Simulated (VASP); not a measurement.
# Hf5C3 (C2/m) in VASP: further runs, part 2 of 2

VASP 6.6.1.

### Step 3. Relaxation of cell and atoms, PBE (atoms taken out)

File INCAR:

```
PREC = Accurate
ENCUT = 600
EDIFF = 1E-6
ISMEAR = 0
SIGMA = 0.2
LREAL = F
LASPH = T
NELM = 100
ALGO = Normal
ISIF = 3
LWAVE = F
LCHARG = F
GGA = PE
IBRION = 2
NSW = 36
EDIFFG = -0.08
```

File KPOINTS:

```
regular mesh
0
Gamma
  4 4 3
```

File POSCAR:

```
Hf5C3
1.0
    5.2600000000     -2.3525000000      0.0000000000
    5.2600000000      2.3525000000      0.0000000000
   -5.2591255500      0.0000000000      5.2608744500
Hf C
5 3
Direct
    0.7000000000      0.7000000000      0.8000000000
    0.9000000000      0.9000000000      0.6000000000
    0.1000000000      0.1000000000      0.4000000000
    0.3000000000      0.3000000000      0.2000000000
    0.5000000000      0.5000000000      0.0000000000
    0.8000000000      0.8000000000      0.2000000000
    0.0000000000      0.0000000000      0.0000000000
    0.2000000000      0.2000000000      0.8000000000
```

Potentials or basis: VASP PAW PBE potentials, release 64 (Hf_pv, C).

Run with:

```console
> cat potpaw_PBE.64/Hf_pv/POTCAR potpaw_PBE.64/C/POTCAR > POTCAR
> mpirun -np 1 vasp_std > vasp.out
```

OUTCAR:

```text
PREC = Accurate
   ENCUT = 600
   EDIFF = 1E-6
   ISMEAR = 0
   LREAL = F
   LASPH = T
   NELM = 100
   ISIF = 3
   GGA = PE
   IBRION = 2
   NSW = 36
   EDIFFG = -0.08

 ion  position               nearest neighbor table
   1  0.700  0.700  0.800-   6 2.35   8 2.35   8 2.35   7 2.35   2 3.33   5 3.33   3 3.33   3 3.33
                             4 3.33   4 3.33   5 3.33   5 3.33   2 3.33   2 3.33   3 3.33   4 3.33
   2  0.900  0.900  0.600-   6 2.35   7 2.35   8 2.35   1 3.33   3 3.33   5 3.33   5 3.33   4 3.33
                             4 3.33   3 3.33   3 3.33   1 3.33   1 3.33   4 3.33   5 3.33
   3  0.100  0.100  0.400-   7 2.35   8 2.35   6 2.35   4 3.33   2 3.33   1 3.33   1 3.33   5 3.33
                             5 3.33   2 3.33   2 3.33   4 3.33   4 3.33   5 3.33   1 3.33
   4  0.300  0.300  0.200-   8 2.35   6 2.35   6 2.35   7 2.35   3 3.33   5 3.33   2 3.33   2 3.33
                             1 3.33   1 3.33   5 3.33   5 3.33   3 3.33   3 3.33   2 3.33   1 3.33
   5  0.500  0.500  0.000-   7 2.35   7 2.35   6 2.35   8 2.35   1 3.33   4 3.33   2 3.33   3 3.33
                             2 3.33   3 3.33   4 3.33   1 3.33   1 3.33   4 3.33   2 3.33   3 3.33
   6  0.800  0.800  0.200-   2 2.35   1 2.35   4 2.35   4 2.35   5 2.35   3 2.35
   7  0.000  0.000  0.000-   2 2.35   3 2.35   5 2.35   5 2.35   1 2.35   4 2.35
   8  0.200  0.200  0.800-   3 2.35   4 2.35   1 2.35   1 2.35   5 2.35   2 2.35

  LATTYP: Found a base centered monoclinic cell.
 ALAT       =    10.5200000000
 B/A-ratio  =     0.4472433460
 C/A-ratio  =     0.7071067910
 COS(beta)  =    -0.7069892183

  Lattice vectors:

 A1 = (   5.2600000000,  -2.3525000000,   0.0000000000)
 A2 = (   5.2600000000,   2.3525000000,   0.0000000000)
 A3 = (  -5.2591255500,   0.0000000000,   5.2608744500)

Analysis of symmetry for initial positions (statically):
=====================================================================
 Subroutine PRICEL returns:
 Original cell was already a primitive cell.

 Routine SETGRP: Setting up the symmetry group for a
 base centered monoclinic supercell.

 Subroutine GETGRP returns: Found  4 space group operations
 (whereof  4 operations were pure point group operations)
 out of a pool of  4 trial point group operations.

[... 143 lines left out ...]
   GGA     = PE    functional components
   LHFCALC =     F    Hartree Fock is set to
   AEXX    =    0.0000 exact exchange contribution
   IVDW    =     0    specifies the selected vdW correction
   LEPSILON=     F    determine dielectric tensor
   LRPA    =     F    only Hartree local field effects (RPA)
 conjugate gradient relaxation of ions
 non-spin polarized calculation
 Gauss-broadening in eV      SIGMA  =   0.20
  energy-cutoff  :      600.00
  volume of cell :      130.20
 maximum number of plane-waves:      4405
 NGX is ok and might be reduce to    48

--------------------------------------- Ionic step        1  -------------------------------------------

 number of electron      62.0000000 magnetization

 Free energy of the ion-electron system (eV)
  ---------------------------------------------------
  ext. energy  EPLUGINS =         0.00000000
  ---------------------------------------------------
  free energy    TOTEN  =       -82.37640459 eV

  energy without entropy =      -82.28287314  energy(sigma->0) =      -82.32963887

------------------------ aborting loop because EDIFF is reached ----------------------------------------

  FORCE on cell =-STRESS in cart. coord.  units (eV):
  Direction    XX          YY          ZZ          XY          YZ          ZX
  --------------------------------------------------------------------------------------
  -------------------------------------------------------------------------------------
  Total       -8.4765873     -7.9282053     -9.5069106      0.0000000      0.0000000      0.4670672
  in kB     -104.3105681    -97.5623288   -116.9894460      0.0000000      0.0000000      5.7476009
  external PRESSURE =    -106.2874477 kB  Pullay stress =       0.0000000 kB
[... 107 lines left out ...]
  FREE ENERGIE OF THE ION-ELECTRON SYSTEM (eV)
  ---------------------------------------------------
  free  energy   TOTEN  =       -82.8284914319 eV

  energy  without entropy=      -82.7404798735  energy(sigma->0) =      -82.78448565

[... ionic steps 4 to 8 ...]

--------------------------------------- Ionic step        9  -------------------------------------------

 number of electron      62.0000000 magnetization

------------------------ aborting loop because EDIFF is reached ----------------------------------------
[... 79 lines left out ...]
--------------------------------------- Ionic step       11  -------------------------------------------

 number of electron      62.0000000 magnetization

 Free energy of the ion-electron system (eV)
  ---------------------------------------------------
  ext. energy  EPLUGINS =         0.00000000
  ---------------------------------------------------
  free energy    TOTEN  =       -83.00173947 eV

  energy without entropy =      -82.90969643  energy(sigma->0) =      -82.95571795

 E-fermi :   5.2888     XC(G=0): -11.6956

 val. band max:        5.2535955354   @ k =  -0.2500   0.5000   0.3333
 cond. band min:       5.2946408903   @ k =  -0.2500   0.0000   0.3333
 fundamental gap:      0.0410453549
 Fermi energy:         5.2888162614

 k-point     1 :       0.0000    0.0000    0.0000
  band No.  band energies     occupation
      1     -25.1760      2.00000
      2     -25.1384      2.00000
      3     -25.0639      2.00000
      4     -25.0564      2.00000
      5     -25.0499      2.00000
      6     -25.0423      2.00000
[... 704 lines left out ...]
  FREE ENERGIE OF THE ION-ELECTRON SYSTEM (eV)
  ---------------------------------------------------
  free  energy   TOTEN  =       -83.0017394702 eV

  energy  without entropy=      -82.9096964285  energy(sigma->0) =      -82.95571795

 reached required accuracy - stopping structural energy minimisation
```

OSZICAR:

```text
N       E                     dE             d eps       ncg     rms          rms(c)
DAV:   1     0.289703361367E+03    0.28970E+03   -0.37161E+04  1258   0.181E+03
DAV:   2    -0.698439385630E+02   -0.35955E+03   -0.34943E+03  1492   0.404E+02
DAV:   3    -0.940924000629E+02   -0.24248E+02   -0.23249E+02  1556   0.675E+01
DAV:   4    -0.948378674127E+02   -0.74547E+00   -0.73682E+00  1492   0.116E+01
[... 100 lines left out ...]
DAV:   2    -0.830019602096E+02   -0.41284E-03   -0.13209E-02  1434   0.635E-01    0.241E-01
DAV:   3    -0.830017903917E+02    0.16982E-03   -0.67073E-04  1543   0.141E-01    0.120E-01
DAV:   4    -0.830017418969E+02    0.48495E-04   -0.96050E-05  1594   0.592E-02    0.449E-02
DAV:   5    -0.830017396237E+02    0.22732E-05   -0.21370E-05  1652   0.254E-02    0.230E-02
DAV:   6    -0.830017394702E+02    0.15353E-06   -0.13349E-06   844   0.671E-03
  11 F= -.83001739E+02 E0= -.82955718E+02  d E =-.142370E-02
```

It took 18 min on 1 thread of Intel Xeon Platinum 8259CL at 2.50GHz (Skylake/Cascade Lake), shared host; peak memory 0.43 GiB.

What came out:

| Item | Value |
| --- | --- |
| Free energy | -83.0017 eV |
| Relaxed volume | 15.55 Å³/atom |
| Relaxed cell | a = 5.706 Å, b = 5.706 Å, c = 7.272 Å, α = 129.94°, β = 129.94°, γ = 47.51° |
| Space group after relaxing (to 0.1 Å) | C2/m (No. 12) |
| Energy gained by relaxing | 78.2 meV/atom |
| Ionic steps | 11 |
| Pressure after relaxing | 0.1 GPa |
| Largest force after relaxing | 0.057 eV/Å |
| Band gap on the k mesh | zero (bands 31 and 32 overlap by 1.02 eV) |

Forces in eV/Å, atoms in the order of the input:
```
Hf   0.022  0.000 -0.024
Hf   0.022  0.000  0.052
Hf  -0.022  0.000 -0.052
Hf  -0.022  0.000  0.024
Hf   0.000  0.000  0.000
C   -0.022  0.000 -0.017
C    0.000  0.000  0.000
C    0.022  0.000  0.017
```

The path:
```tsv
step	energy change (eV)	largest force (eV/Å)	pressure (GPa)	volume (Å³)
1	0.0000	2.2108	-10.63	130.20
2	0.4458	1.3157	27.13	110.89
3	-0.4521	1.1682	2.14	121.57
4	-0.4526	1.1270	2.62	121.30
5	-0.5928	0.3013	1.24	123.22
6	-0.6053	0.2678	0.82	123.99
7	-0.6163	0.1802	-1.72	125.59
8	-0.6200	0.1154	-0.91	125.05
9	-0.6229	0.0969	0.69	124.06
10	-0.6239	0.0894	0.14	124.39
11	-0.6253	0.0566	0.12	124.44
```

Final structure:
```
Hf C
1.0
     5.22170   -2.29853    0.06054
     5.22170    2.29853    0.06054
    -5.16043    0.00000    5.12415
Hf C
5 3
Direct
  0.71786 0.71786 0.81901
  0.90849 0.90849 0.60144
  0.09151 0.09151 0.39856
  0.28214 0.28214 0.18099
  0.50000 0.50000 0.00000
  0.80281 0.80281 0.20387
  0.00000 0.00000 0.00000
  0.19719 0.19719 0.79613
```

Caveat: the k points lie up to 0.40 Å⁻¹ apart in the final cell, too coarse for converged energies and pressures of a metal; the cell differs from its parent crystal (atoms taken out); spin-orbit coupling is left out, which moves the levels of the heavy elements; the relaxation stopped at a loose force limit of 0.08 eV/Å, so its end isn't a converged minimum.

The gap in the log of VASP goes by the Fermi energy; the results here count the filled bands.